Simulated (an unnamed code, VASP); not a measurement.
## One calculation of PtSe2, two programs

```
Pt Se
1.0
     3.67653    0.00000    0.00000
    -1.83826    3.18397    0.00000
     0.00000    0.00000    6.37131
Pt Se
1 2
Direct
  0.00000 0.00000 0.00000
  0.66667 0.33333 0.79388
  0.33333 0.66667 0.20612
```

Change from the starting cell: equal strain along all axes, cell held, atoms relaxed: -2.0 %.

Alike in both runs: task relaxation of the atoms; functional PBE; k mesh 12 × 12 × 4; occupations gaussian, width 0.02 eV; no spin polarisation.

|  | VASP | unnamed code |
| --- | --- | --- |
| version | VASP 6.6.1 | unnamed code |
| potentials or method | VASP PAW PBE potentials, release 64 (Pt, Se) | scalar-relativistic, plane waves, PAW |
| plane-wave cutoff (eV) | 520 | 420 |
| valence electrons in the cell | 22 | 50 |

VASP gave:

```
gap on the k mesh at the Fermi level, each at its own relaxed structure (eV) : 0.90
```

Q: Estimate the unnamed code's values.

A: gap on the k mesh at the Fermi level, each at its own relaxed structure (eV): 0.92.

VASP's potentials hold 22 valence electrons a cell and the unnamed code's 50, so a difference there can come from the potentials and not from the codes. The unnamed code's warnings: stress scf threshold loose.

Neither program's run includes spin-orbit coupling.

How long it took:

- unnamed code: 27 s of wall time on 1 thread of an Intel Xeon at 2.7 GHz, started by `dft run input.yaml --threads 1 --pin off --max-ram 2560MiB --backend cpu --events-out ev --progress --plain --runs-dir out`.

Each run was timed once on a shared host, so it is rough. The unnamed code's time covers its whole relaxation, of 4 steps. The unnamed code was a development build. These times show the scale of the cost.
